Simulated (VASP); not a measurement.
# Pt (Im-3m) in VASP: notebook

Pt is run at these levels: PBEsol; tasks: relaxation of cell and atoms.

All numbers are computed with VASP 6.6.1; they aren't measurements. Logs are shortened: lines on timing, memory, paths and dates and some standing lists are left out, and cuts for length are marked.

## Step 1: The cell of the first run

Symmetry: Im-3m, No. 229, cubic system. Conventional cell: a = 2.886 Å, b = 2.886 Å, c = 2.886 Å, α = 90.00°, β = 90.00°, γ = 90.00°. Within 3.3 Å of Pt (site symmetry m-3m) lie 14 Pt at 2.50 to 2.89 Å.

This isn't the form of Pt at room conditions, which is fcc.

## Step 2: Relaxation of cell and atoms, PBEsol, target pressure 120 GPa, at which the enthalpy is minimised

Input file INCAR:

```
  PREC = Accurate
  ENCUT = 500
  EDIFF = 1E-7
  ISMEAR = -1
  SIGMA = 0.05
  LREAL = F
  LASPH = T
  NELM = 120
  ALGO = Normal
  ISIF = 3
  LWAVE = F
  LCHARG = F
  GGA = PS
  IBRION = 2
  NSW = 32
  EDIFFG = -0.005
  PSTRESS = 1200.0
  GGA_COMPAT = F
  NELMIN = 4
```

Input file KPOINTS:

```
Automatic mesh
0
Gamma
  19 19 19
```

Input file POSCAR:

```
Pt
1.0
   -1.4432406790      1.4432406790      1.4432406790
    1.4432406790     -1.4432406790      1.4432406790
    1.4432406790      1.4432406790     -1.4432406790
Pt
1
Direct
    0.0000000000      0.0000000000      0.0000000000
```

Potentials or basis: VASP PAW PBE potentials, release 64 (Pt).

Run with:

```bash
$ cat potpaw_PBE.64/Pt/POTCAR > POTCAR
$ mpirun -np 1 vasp_std > vasp.out
```

OUTCAR:

```text
PREC = Accurate
   ENCUT = 500
   EDIFF = 1E-7
   ISMEAR = -1
   LREAL = F
   LASPH = T
   NELM = 120
   ISIF = 3
   GGA = PS
   IBRION = 2
   NSW = 32
   EDIFFG = -0.005
   PSTRESS = 1200.0
   NELMIN = 4

 ion  position               nearest neighbor table
   1  0.000  0.000  0.000-

  LATTYP: Found a body centered cubic cell.
 ALAT       =     2.8864813580

  Lattice vectors:

 A1 = (  -1.4432406790,   1.4432406790,   1.4432406790)
 A2 = (   1.4432406790,  -1.4432406790,   1.4432406790)
 A3 = (   1.4432406790,   1.4432406790,  -1.4432406790)

Analysis of symmetry for initial positions (statically):
=====================================================================
 Subroutine PRICEL returns:
 Original cell was already a primitive cell.

 Routine SETGRP: Setting up the symmetry group for a
 body centered cubic supercell.

 Subroutine GETGRP returns: Found 48 space group operations
 (whereof 48 operations were pure point group operations)
 out of a pool of 48 trial point group operations.

The static configuration has the point symmetry O_h .

Analysis of symmetry for dynamics (positions and initial velocities):
=====================================================================
 Subroutine PRICEL returns:
 Original cell was already a primitive cell.

 Routine SETGRP: Setting up the symmetry group for a
 body centered cubic supercell.

 Subroutine GETGRP returns: Found 48 space group operations
 (whereof 48 operations were pure point group operations)
 out of a pool of 48 trial point group operations.

The dynamic configuration has the point symmetry O_h .

 Subroutine INISYM returns: Found 48 space group operations
 (whereof 48 operations are pure point group operations),
 and found     1 'primitive' translations

----------------------------------------------------------------------------------------

                                     Primitive cell

  volume of cell :      12.0248

  direct lattice vectors                    reciprocal lattice vectors
    -1.443240679  1.443240679  1.443240679     0.000000000  0.346442563  0.346442563
     1.443240679 -1.443240679  1.443240679     0.346442563  0.000000000  0.346442563
     1.443240679  1.443240679 -1.443240679     0.346442563  0.346442563  0.000000000

  length of vectors
     2.499766184  2.499766184  2.499766184     0.489943771  0.489943771  0.489943771

[... 91 lines left out ...]
   EMIN   =  10.00;   EMAX   =-10.00  energy-range for DOS
   EFERMI =   0.00;   METHOD = LEGACY
   ISMEAR =    -1;   SIGMA  =   0.05  broadening in eV -4-tet -1-fermi 0-gaus
   EFERMI_NEDOS =   21; number of points for ismear=-14 and -15
   IALGO  =     38    algorithm
   IMIX   =      4    mixing-type and parameters
     AMIX     =   0.40;   BMIX     =  1.00
     AMIX_MAG =   1.60;   BMIX_MAG =  1.00
  volume/ion in A,a.u.               =      12.02        81.15
  Fermi-wavevector in a.u.,A,eV,Ry     =   1.539511  2.909254 32.247080  2.370093
  Thomas-Fermi vector in A             =   2.645728
   LORBIT       =      0    0 simple, 1 ext, 2 COOP (PROOUT), +10 PAW based schemes
   GGA     = PS    functional components
   LHFCALC =     F    Hartree Fock is set to
   AEXX    =    0.0000 exact exchange contribution
   IVDW    =     0    specifies the selected vdW correction
   LEPSILON=     F    determine dielectric tensor
   LRPA    =     F    only Hartree local field effects (RPA)
 conjugate gradient relaxation of ions
 non-spin polarized calculation
  energy-cutoff  :      500.00
  volume of cell :       12.02
 maximum number of plane-waves:       321
   NGX =  9   NGY =  9   NGZ =  9

--------------------------------------- Ionic step        1  -------------------------------------------

 number of electron      10.0000003 magnetization

 Free energy of the ion-electron system (eV)
  ---------------------------------------------------
  ext. energy  EPLUGINS =         0.00000000
  ---------------------------------------------------
  free energy    TOTEN  =        -5.90864639 eV

  energy without entropy =       -5.89998516  energy(sigma->0) =       -5.90431578

------------------------ aborting loop because EDIFF is reached ----------------------------------------

  FORCE on cell =-STRESS in cart. coord.  units (eV):
  Direction    XX          YY          ZZ          XY          YZ          ZX
  --------------------------------------------------------------------------------------
  -------------------------------------------------------------------------------------
  Total        9.0556738      9.0556738      9.0556738      0.0000000      0.0000000     -0.0000000
  in kB     1206.5770958   1206.5770958   1206.5770958      0.0000000      0.0000000     -0.0000000
  external PRESSURE =       6.5770958 kB  Pullay stress =    1200.0000000 kB
[... 61 lines left out ...]
--------------------------------------- Ionic step        3  -------------------------------------------

 number of electron      10.0000003 magnetization

 Free energy of the ion-electron system (eV)
  ---------------------------------------------------
  ext. energy  EPLUGINS =         0.00000000
  ---------------------------------------------------
  free energy    TOTEN  =        -5.91579163 eV

  energy without entropy =       -5.90712003  energy(sigma->0) =       -5.91145583

 E-fermi :  15.6289     XC(G=0): -14.9849

 val. band max:       15.6162437142   @ k =  -0.4211  -0.4211   0.2105
 cond. band min:      15.6387487678   @ k =  -0.4737  -0.4737   0.3684
 fundamental gap:      0.0225050535
 Fermi energy:        15.6289110722

 k-point     1 :       0.0000    0.0000    0.0000
  band No.  band energies     occupation
      1       2.9307      2.00000
      2      10.3622      2.00000
      3      10.3622      2.00000
      4      10.3622      2.00000
      5      14.0650      2.00000
      6      14.0650      2.00000
      7      32.2550      0.00000
      8      32.2550      0.00000
      9      32.2550      0.00000
[... 265 lines left out ...]
 k-point    24 :       0.3158    0.1053    0.0000
  band No.  band energies     occupation
      1       6.4998      2.00000
      2       8.5782      2.00000
      3      11.3602      2.00000
      4      13.6507      2.00000
      5      14.7420      2.00000
      6      16.8124      0.00000
      7      27.7899      0.00000
      8      30.3155      0.00000
      9      35.1513      0.00000

 [... further k-points ...]

------------------------ aborting loop because EDIFF is reached ----------------------------------------

  FORCE on cell =-STRESS in cart. coord.  units (eV):
  Direction    XX          YY          ZZ          XY          YZ          ZX
  --------------------------------------------------------------------------------------
  -------------------------------------------------------------------------------------
  Total        9.0142814      9.0142814      9.0142814     -0.0000000      0.0000000      0.0000000
  in kB     1200.1123728   1200.1123728   1200.1123728     -0.0000000      0.0000000      0.0000000
  external PRESSURE =       0.1123728 kB  Pullay stress =    1200.0000000 kB
[... 20 lines left out ...]
  energy  without entropy=       -5.9071200294  energy(sigma->0) =       -5.91145583

  enthalpy is  TOTEN    =         3.0976456752 eV   P V=        9.0134373037

 reached required accuracy - stopping structural energy minimisation
```

It took 24 s on 1 thread of Intel Xeon 8481C, shared host; peak memory 0.15 GiB.

Results:

```yaml
Free_energy: -5.9158 eV
Relaxed_volume: 12.03 Å³/atom
Relaxed_cell: a = 2.500 Å, b = 2.500 Å, c = 2.500 Å, α = 109.47°, β = 109.47°, γ = 109.47°
Space_group_after_relaxing_to_0.1_Å: Im-3m (No. 229)
Energy_change_on_relaxing_the_run_minimises_the_enthalpy: -7.1 meV/atom
Ionic_steps: 3
Pressure_after_relaxing: 120.0 GPa
Band_gap_on_the_k_mesh: zero (bands 5 and 6 overlap by 3.42 eV)
```

Step by step:
| step | energy change (eV) | largest force (eV/Å) | pressure (GPa) | volume (Å³) |
| --- | --- | --- | --- | --- |
| 1 | 0.0000 | 0.0000 | 120.66 | 12.02 |
| 2 | -0.0633 | 0.0000 | 114.85 | 12.11 |
| 3 | -0.0071 | 0.0000 | 120.01 | 12.03 |

Final structure:
```
Pt
1.0
    -1.44362    1.44362    1.44362
     1.44362   -1.44362    1.44362
     1.44362    1.44362   -1.44362
Pt
1
Direct
  0.00000 0.00000 0.00000
```

Caveat: the cell is relaxed towards a set pressure, so the run minimises the enthalpy, not the energy; the PAW data sets were made with another functional, which shifts forces and pressure a little; spin-orbit coupling is left out, which moves the levels of the heavy elements.

[end of part 1 of 2]

The gap in the log of VASP goes by the Fermi energy; the results here count the filled bands.